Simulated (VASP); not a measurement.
# SiO2 (P1) in VASP: single point with LDA

Aim: the single point of SiO2 with LDA.

All numbers are computed with VASP 6.6.1; they aren't measurements. Logs are shortened: lines on timing, memory, paths and dates and some standing lists are left out, and cuts for length are marked.

## 1. The cell of the first run

The typed cell holds 12 atoms: a = 4.951 Å, b = 4.951 Å, c = 6.883 Å, α = 90.00°, β = 90.00°, γ = 90.00°.

## 2. Single point, LDA (atoms moved at random)

The input, INCAR:

```
  PREC = Accurate
  ENCUT = 600
  EDIFF = 1E-6
  ISMEAR = 0
  SIGMA = 0.05
  LREAL = F
  LASPH = T
  NELM = 120
  ALGO = Normal
  ISIF = 2
  LWAVE = F
  LCHARG = F
  NBANDS = 44
  GGA_COMPAT = F
```

The input, KPOINTS:

```
Automatic mesh
0
Gamma
  4 4 4
```

The input, POSCAR:

```
SiO2
1.0
    4.9508173212      0.0000000000      0.0000000000
    0.0000000000      4.9508173212      0.0000000000
    0.0000000000      0.0000000000      6.8831953470
Si O
4 8
Direct
    0.3008687808      0.3028255706     -0.0071974210
    0.1882220572      0.7929640236      0.2611147046
    0.6844230905      0.6829778663      0.5023844066
    0.8020675311      0.2020572962      0.7572074472
    0.2521898347      0.1106525922      0.1748420658
    0.4038236468      0.7354197473      0.4359208127
    0.7615308082      0.8936061335      0.6791680002
    0.6217018953      0.2750480562      0.9315297137
    0.7335362221      0.4035429454      0.5571854033
    0.8840535526      0.7661037102      0.3104379630
    0.2624125383      0.6049208382      0.0742420485
    0.1051700424      0.2298812205      0.8231648554
```

Potentials or basis: VASP PAW LDA potentials, release 64 (Si, O).

On the command line:

```sh
$ cat potpaw_LDA.64/Si/POTCAR potpaw_LDA.64/O/POTCAR > POTCAR
$ mpirun -np 1 vasp_std > vasp.out
```

OUTCAR:

```text
PREC = Accurate
   ENCUT = 600
   EDIFF = 1E-6
   ISMEAR = 0
   LREAL = F
   LASPH = T
   NELM = 120
   ISIF = 2

 ion  position               nearest neighbor table
   1  0.301  0.303  0.993-  12 1.56   5 1.59  11 1.61   8 1.65   4 3.00   4 3.01   2 3.10
   2  0.188  0.793  0.261-  10 1.55  11 1.63   6 1.63   5 1.71   3 3.01   3 3.05   1 3.10
   3  0.684  0.683  0.502-   9 1.45   6 1.49   7 1.65  10 1.70   4 3.01   2 3.01   2 3.05
   4  0.802  0.202  0.757-   8 1.54  12 1.57   7 1.63   9 1.73   1 3.00   1 3.01   3 3.01
   5  0.252  0.111  0.175-   1 1.59   2 1.71
   6  0.404  0.735  0.436-   3 1.49   2 1.63
   7  0.762  0.894  0.679-   4 1.63   3 1.65
   8  0.622  0.275  0.932-   4 1.54   1 1.65
   9  0.734  0.404  0.557-   3 1.45   4 1.73
  10  0.884  0.766  0.310-   2 1.55   3 1.70
  11  0.262  0.605  0.074-   1 1.61   2 1.63
  12  0.105  0.230  0.823-   1 1.56   4 1.57

  LATTYP: Found a simple tetragonal cell.
 ALAT       =     4.9508173212
 C/A-ratio  =     1.3903149521

  Lattice vectors:

 A1 = (   4.9508173212,   0.0000000000,   0.0000000000)
 A2 = (   0.0000000000,   4.9508173212,   0.0000000000)
 A3 = (   0.0000000000,   0.0000000000,   6.8831953470)

Analysis of symmetry for initial positions (statically):
=====================================================================
 Subroutine PRICEL returns:
 Original cell was already a primitive cell.

 Routine SETGRP: Setting up the symmetry group for a
 simple tetragonal supercell.

 Subroutine GETGRP returns: Found  1 space group operations
 (whereof  1 operations were pure point group operations)
 out of a pool of 16 trial point group operations.

The static configuration has the point symmetry C_1 .

Analysis of symmetry for dynamics (positions and initial velocities):
=====================================================================
 Subroutine PRICEL returns:
 Original cell was already a primitive cell.

 Routine SETGRP: Setting up the symmetry group for a
 simple tetragonal supercell.

 Subroutine GETGRP returns: Found  1 space group operations
 (whereof  1 operations were pure point group operations)
 out of a pool of 16 trial point group operations.

The dynamic configuration has the point symmetry C_1 .

 Subroutine INISYM returns: Found  1 space group operations
 (whereof  1 operations are pure point group operations),
 and found     1 'primitive' translations

----------------------------------------------------------------------------------------

                                     Primitive cell

  volume of cell :     168.7112

  direct lattice vectors                    reciprocal lattice vectors
     4.950817321  0.000000000  0.000000000     0.201986851  0.000000000  0.000000000
     0.000000000  4.950817321  0.000000000     0.000000000  0.201986851  0.000000000
     0.000000000  0.000000000  6.883195347     0.000000000  0.000000000  0.145281363

  length of vectors
     4.950817321  4.950817321  6.883195347     0.201986851  0.201986851  0.145281363

  position of ions in fractional coordinates (direct lattice)
     0.300868781  0.302825571  0.992802579
     0.188222057  0.792964024  0.261114705
     0.684423090  0.682977866  0.502384407
     0.802067531  0.202057296  0.757207447
     0.252189835  0.110652592  0.174842066
     0.403823647  0.735419747  0.435920813
     0.761530808  0.893606134  0.679168000
     0.621701895  0.275048056  0.931529714
     0.733536222  0.403542945  0.557185403
     0.884053553  0.766103710  0.310437963
     0.262412538  0.604920838  0.074242048
     0.105170042  0.229881220  0.823164855

  ion indices of the primitive-cell ions
   primitive index   ion index
                 1           1
                 2           2
                 3           3
                 4           4
                 5           5
                 6           6
                 7           7
                 8           8
                 9           9
                10          10
                11          11
                12          12

----------------------------------------------------------------------------------------

 KPOINTS: Automatic mesh

Automatic generation of k-mesh.
 Grid dimensions read from file:
 generate k-points for:    4    4    4

 Generating k-lattice:

  Cartesian coordinates                     Fractional coordinates (reciprocal lattice)
     0.050496713  0.000000000  0.000000000     0.250000000  0.000000000  0.000000000
     0.000000000  0.050496713  0.000000000     0.000000000  0.250000000  0.000000000
     0.000000000  0.000000000  0.036320341     0.000000000  0.000000000  0.250000000

  Length of vectors
     0.050496713  0.050496713  0.036320341

  Shift w.r.t. Gamma in fractional coordinates (k-lattice)
     0.000000000  0.000000000  0.000000000

 Subroutine IBZKPT returns following result:
 ===========================================

 Found     36 irreducible k-points:

 Following reciprocal coordinates:
            Coordinates               Weight
  0.000000  0.000000  0.000000      1.000000
  0.250000  0.000000  0.000000      2.000000
  0.000000  0.250000  0.000000      2.000000
  0.500000  0.000000  0.000000      1.000000
  0.000000  0.500000  0.000000      1.000000
  0.250000  0.250000  0.000000      2.000000
[... 16 lines left out ...]
 -0.250000  0.500000  0.250000      2.000000
  0.500000 -0.250000  0.250000      2.000000
 [... further k-points ...]
   k-points           NKPTS =     36   k-points in BZ     NKDIM =     36   number of bands    NBANDS=     44
   number of dos      NEDOS =    301   number of ions     NIONS =     12
   total plane-waves  NPLWV =  89600
   dimension x,y,z NGX =    40 NGY =   40 NGZ =   56
   dimension x,y,z NGXF=    80 NGYF=   80 NGZF=  112
   ions per type =               4   8
   NGX,Y,Z   is equivalent  to a cutoff of  13.43, 13.43, 13.53 a.u.
   NGXF,Y,Z  is equivalent  to a cutoff of  26.86, 26.86, 27.05 a.u.
 SYSTEM =  unknown system
   PREC   = accura    normal or accurate (medium, high low for compatibility)
   ISTART =      0    job   : 0-new  1-cont  2-samecut
   ICHARG =      2    charge: 1-file 2-atom 10-const
   ISPIN  =      1    spin polarized calculation?
   LNONCOLLINEAR =      F non collinear calculations
   LSORBIT =      F    spin-orbit coupling
   LASPH  =      T    aspherical Exc in radial PAW
   ENCUT  =  600.0 eV  44.10 Ry    6.64 a.u.   9.89  9.89 13.75*2*pi/ulx,y,z
   NELM   =    120;   NELMIN=  2; NELMDL= -5     # of ELM steps
   EDIFF  = 0.1E-05   stopping-criterion for ELM
   LREAL  =      F    real-space projection
   EDIFFG = 0.1E-04   stopping-criterion for IOM
   NSW    =      0    number of steps for IOM
   IBRION =     -1    ionic relax: 0-MD 1-quasi-New 2-CG
   NFREE  =      0    steps in history (QN), initial steepest desc. (CG)
   ISIF   =      2    stress and relaxation
   ISYM   =      2    0-nonsym 1-usesym 2-fastsym
   POTIM  = 0.5000    time-step for ionic-motion
   TEBEG  =    0.0;   TEEND  =   0.0 temperature during run
   PSTRESS=    0.0 pullay stress
   NELECT =      64.0000    total number of electrons
   NUPDOWN=      -1.0000    fix difference up-down
   EMIN   =  10.00;   EMAX   =-10.00  energy-range for DOS
   EFERMI =   0.00;   METHOD = LEGACY
   ISMEAR =     0;   SIGMA  =   0.05  broadening in eV -4-tet -1-fermi 0-gaus
   EFERMI_NEDOS =   21; number of points for ismear=-14 and -15
   IALGO  =     38    algorithm
   IMIX   =      4    mixing-type and parameters
     AMIX     =   0.40;   BMIX     =  1.00
     AMIX_MAG =   1.60;   BMIX_MAG =  1.00
  volume/ion in A,a.u.               =      14.06        94.88
  Fermi-wavevector in a.u.,A,eV,Ry     =   1.185096  2.239507 19.108736  1.404452
  Thomas-Fermi vector in A             =   2.321297
   LORBIT       =      0    0 simple, 1 ext, 2 COOP (PROOUT), +10 PAW based schemes
   GGA     = CA    functional components
   LHFCALC =     F    Hartree Fock is set to
   AEXX    =    0.0000 exact exchange contribution
   IVDW    =     0    specifies the selected vdW correction
   LEPSILON=     F    determine dielectric tensor
   LRPA    =     F    only Hartree local field effects (RPA)
 non-spin polarized calculation
 Gauss-broadening in eV      SIGMA  =   0.05
  energy-cutoff  :      600.00
  volume of cell :      168.71
 maximum number of plane-waves:      5660
   NGX = 19   NGY = 19   NGZ = 27

 number of electron      64.0000002 magnetization

 Free energy of the ion-electron system (eV)
  ---------------------------------------------------
  ext. energy  EPLUGINS =         0.00000000
  ---------------------------------------------------
  free energy    TOTEN  =      -102.16026566 eV

  energy without entropy =     -102.16026566  energy(sigma->0) =     -102.16026566

 E-fermi :   0.4024     XC(G=0):  -9.0833

 val. band max:        0.1720094831   @ k =   0.5000   0.0000   0.5000
 cond. band min:       5.4701138110   @ k =   0.0000   0.0000   0.0000
 fundamental gap:      5.2981043279
 Fermi energy:         0.4023701652

 k-point     1 :       0.0000    0.0000    0.0000
  band No.  band energies     occupation
      1     -19.4627      2.00000
      2     -18.7940      2.00000
      3     -18.1238      2.00000
      4     -17.5842      2.00000
      5     -17.3626      2.00000
      6     -17.0435      2.00000
[... 36 lines left out ...]
     43      11.1433      0.00000
     44      11.3957      0.00000

 k-point     2 :       0.2500    0.0000    0.0000
  band No.  band energies     occupation
      1     -19.3263      2.00000
      2     -18.7032      2.00000
      3     -18.2664      2.00000
      4     -17.7472      2.00000
      5     -17.3817      2.00000
      6     -17.0364      2.00000
[... 36 lines left out ...]
     43      10.9970      0.00000
     44      11.4381      0.00000

 k-point     3 :       0.0000    0.2500    0.0000
  band No.  band energies     occupation
      1     -19.3656      2.00000
      2     -18.8638      2.00000
      3     -18.0229      2.00000
      4     -17.5829      2.00000
      5     -17.3489      2.00000
      6     -17.0831      2.00000
[... 36 lines left out ...]
     43      11.1764      0.00000
     44      11.2911      0.00000

 k-point     4 :       0.5000    0.0000    0.0000
  band No.  band energies     occupation
      1     -19.0920      2.00000
      2     -18.7534      2.00000
      3     -18.2610      2.00000
      4     -18.0142      2.00000
      5     -17.4109      2.00000
      6     -17.0157      2.00000
[... 882 lines left out ...]
     43      10.9577      0.00000
     44      11.2908      0.00000

 k-point    23 :      -0.2500    0.5000    0.2500
  band No.  band energies     occupation
      1     -19.0565      2.00000
      2     -18.8836      2.00000
      3     -18.0664      2.00000
      4     -17.8000      2.00000
      5     -17.4152      2.00000
      6     -17.1283      2.00000
[... 36 lines left out ...]
     43      10.7926      0.00000
     44      11.2501      0.00000

 k-point    24 :       0.5000   -0.2500    0.2500
  band No.  band energies     occupation
      1     -18.9969      2.00000
      2     -18.6454      2.00000
      3     -18.4028      2.00000
      4     -17.9780      2.00000
      5     -17.4497      2.00000
      6     -17.0112      2.00000
[... 36 lines left out ...]
     43      11.0344      0.00000
     44      11.2394      0.00000

 [... further k-points ...]

------------------------ aborting loop because EDIFF is reached ----------------------------------------

  FORCE on cell =-STRESS in cart. coord.  units (eV):
  Direction    XX          YY          ZZ          XY          YZ          ZX
  --------------------------------------------------------------------------------------
  -------------------------------------------------------------------------------------
  Total       11.6119538      4.1512592     -0.6149346     -3.5317995     -0.6158499      1.7931324
  in kB      110.2737089     39.4227158     -5.8397682    -33.5399744     -5.8484608     17.0286039
  external PRESSURE =      47.9522188 kB  Pullay stress =       0.0000000 kB

 VOLUME and BASIS-vectors are now :
 -----------------------------------------------------------------------------
  energy-cutoff  :      600.00
  volume of cell :      168.71
      direct lattice vectors                 reciprocal lattice vectors
     4.950817321  0.000000000  0.000000000     0.201986851  0.000000000  0.000000000
     0.000000000  4.950817321  0.000000000     0.000000000  0.201986851  0.000000000
     0.000000000  0.000000000  6.883195347     0.000000000  0.000000000  0.145281363

 POSITION                                       TOTAL-FORCE (eV/Angst)
 -----------------------------------------------------------------------------------
      1.48955      1.49923      6.83365         1.714441      0.463048      2.376400
      0.93185      3.92582      1.79730         2.613702      1.995922     -2.327730
      3.38845      3.38130      3.45801         4.752261      7.261055     -1.043701
      3.97089      1.00035      5.21201        -0.158324     -1.011885     -4.304150
      1.24855      0.54782      1.20347        -0.526641     -2.384254      1.450421
      1.99926      3.64093      3.00053        -6.276984      1.133937     -2.190263
      3.77020      4.42408      4.67485        -0.061294      0.361222     -0.066412
      3.07793      1.36171      6.41190        -2.397046      0.689360      1.349929
      3.63160      1.99787      3.83522         1.961028     -8.400121      4.280120
      4.37679      3.79284      2.13681        -1.954198     -0.494738      1.916401
      1.29916      2.99485      0.51102        -0.087617      0.214411      0.015357
      0.52068      1.13810      5.66600         0.420672      0.172042     -1.456372
 -----------------------------------------------------------------------------------
    total drift:                               -0.002073     -0.000115      0.001972

  FREE ENERGIE OF THE ION-ELECTRON SYSTEM (eV)
  ---------------------------------------------------
  free  energy   TOTEN  =      -102.1602656565 eV

  energy  without entropy=     -102.1602656565  energy(sigma->0) =     -102.16026566
```

Wall time 6.6 min (1 thread of Oxide Virtual Turin-like, shared host); peak memory 0.34 GiB.

What came out:

```
Free energy            : -102.1603 eV
Pressure               : 4.8 GPa
Largest force          : 9.629 eV/Å
Band gap on the k mesh : 5.30 eV
```

Forces on the atoms (eV/Å):
```
Si   1.714  0.463  2.376
Si   2.614  1.996 -2.328
Si   4.752  7.261 -1.044
Si  -0.158 -1.012 -4.304
O   -0.527 -2.384  1.450
O   -6.277  1.134 -2.190
O   -0.061  0.361 -0.066
O   -2.397  0.689  1.350
O    1.961 -8.400  4.280
O   -1.954 -0.495  1.916
O   -0.088  0.214  0.015
O    0.421  0.172 -1.456
```

Stress tensor (GPa, compression positive):
```
11.03 -3.35  1.70
-3.35  3.94 -0.58
 1.70 -0.58 -0.58
```

Caveat: the cell differs from its parent crystal (atoms moved at random); the stress differs along the axes, from -1 to 11 GPa; forces of over 1 eV/Å act on the atoms, so gaps and moduli don't describe the material at rest. A k mesh can miss the band edges.
